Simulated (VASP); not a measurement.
A run of VASP 6.6.1:

Contents of INCAR:

```
SYSTEM = KZrO3
PREC = Accurate ; ENCUT = 600
EDIFF = 1E-6 ; ISMEAR = -1
SIGMA = 0.1 ; LREAL = .False.
LASPH = .True. ; NELM = 120
ALGO = Normal ; ISIF = 2
LWAVE = .False. ; LCHARG = .False.
NBANDS = 28 ; GGA_COMPAT = .False.
```

Contents of KPOINTS:

```
regular mesh
0
Gamma
  6 6 6
  0 0 0
```

POSCAR

```
KZrO3
1.0
    4.2382850000      0.0000000000      0.0000000000
    0.0000000000      4.2382850000      0.0000000000
    0.0000000000      0.0000000000      4.2382850000
K Zr O
1 1 3
Direct
    0.0000000000      0.0000000000      0.0000000000
    0.5000000000      0.5000000000      0.5000000000
    0.5000000000      0.5000000000      0.0000000000
    0.5000000000      0.0000000000      0.5000000000
    0.0000000000      0.5000000000      0.5000000000
```

Potentials or basis: VASP PAW LDA potentials, release 64 (K_sv, Zr_sv, O).

Launch:

```sh
$ cat potpaw_LDA.64/K_sv/POTCAR potpaw_LDA.64/Zr_sv/POTCAR potpaw_LDA.64/O/POTCAR > POTCAR
$ mpirun -np 1 vasp_std > vasp.out
```

Hardware: 1 thread of Intel Xeon 8481C, with other jobs on the host.

Problem. How long does it take, and how much memory?

Solution. It took 30 s on 1 thread of Intel Xeon 8481C, on a shared host, peak memory 0.21 GiB. Counts: scf iterations 13, k points 20.
